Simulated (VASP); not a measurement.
Input of a VASP 6.6.1 run:

Contents of INCAR:

```
  ALGO = Normal
  EDIFF = 1E-6
  ENCUT = 520
  ISIF = 2
  ISMEAR = 1
  LASPH = T
  LCHARG = F
  LREAL = F
  LWAVE = F
  NBANDS = 28
  NELM = 60
  PREC = Accurate
  SIGMA = 0.1
```

Contents of KPOINTS:

```
k-points
0
Gamma
  6 6 9
```

POSCAR

```
In2Bi
1.0
    5.4977326069      0.0000000000      0.0000000000
   -2.7488663035      4.7611761008      0.0000000000
    0.0000000000      0.0000000000      3.2408675800
In Bi
2 1
Direct
    0.6666666667      0.3333333333      0.5000000000
    0.3333333333      0.6666666667      0.5000000000
    0.0000000000      0.0000000000      0.0000000000
```

Potentials or basis: VASP PAW LDA potentials, release 64 (In_d, Bi_d).

Run with:

```sh
$ cat potpaw_LDA.64/In_d/POTCAR potpaw_LDA.64/Bi_d/POTCAR > POTCAR
$ mpirun -np 1 vasp_std > vasp.out
```

(1) Predict the band gap on the k mesh.

(2) Estimate the pressure.

Answers

(1) zero (an odd number of electrons rules out a gap without spin polarisation).

(2) -1.8 GPa.

Caveat: spin-orbit coupling is left out, which moves the levels of the heavy elements.

Cost: a run of the LDA single point behind this (3 atoms in its input) took 30 s of wall time on one MPI rank of Intel Xeon 6975P-C (Granite Rapids). The host was shared with other jobs.
